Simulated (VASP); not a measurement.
Input of a VASP 6.6.1 run:

Contents of INCAR:

```
ALGO = Normal ; EDIFF = 1E-6
ENCUT = 520 ; GGA = PS
GGA_COMPAT = False ; ISIF = 2
ISMEAR = -1 ; LASPH = True
LCHARG = False ; LREAL = False
LWAVE = False ; NBANDS = 56
NELM = 120 ; PREC = Accurate
SIGMA = 0.05
```

Contents of KPOINTS:

```
k-points
0
Gamma
  6 6 1
```

The input POSCAR:

```
BeZn2O3
1.0
    3.2299238636      0.0000000000      0.0000000000
   -1.6149619318      2.7971961181      0.0000000000
    0.0000000000      0.0000000000     14.3766495405
Zn Be O
4 2 6
Direct
    0.6666670000      0.3333330000      0.1902620000
    0.6666670000      0.3333330000      0.5528070000
    0.3333330000      0.6666670000      0.3716480000
    0.3333330000      0.6666670000      0.7342430000
    0.6666670000      0.3333330000      0.9010860000
    0.3333330000      0.6666670000      0.0362890000
    0.3333330000      0.6666670000      0.1475540000
    0.3333330000      0.6666670000      0.5093570000
    0.3333330000      0.6666670000      0.8722470000
    0.6666670000      0.3333330000      0.3280220000
    0.6666670000      0.3333330000      0.6905340000
    0.6666670000      0.3333330000      0.0097990000
```

Potentials or basis: VASP PAW PBE potentials, release 64 (Zn, Be, O).

Run with:

```console
$ cat potpaw_PBE.64/Zn/POTCAR potpaw_PBE.64/Be/POTCAR potpaw_PBE.64/O/POTCAR > POTCAR
$ mpirun -np 1 vasp_std > vasp.out
```

**Question.** Predict the largest force.

**Answer.** 0.054 eV/Å.

**Question.** Estimate the pressure.

**Answer.** -6.6 GPa.

**Question.** What does it give for the band gap on the k mesh?

**Answer.** 1.28 eV.

Stress tensor (GPa, compression positive):
```
-10.33   0.00   0.00
  0.00 -10.33   0.00
  0.00   0.00   0.92
```

Caveat: the k points lie up to 0.44 Å⁻¹ apart; the PAW data sets were made with another functional, which shifts forces and pressure a little.

The PBEsol single point behind this (12 atoms in its input) needed 63 s (wall time) on one MPI rank of Intel Xeon (Emerald Rapids). The host was shared, so the time is rough.
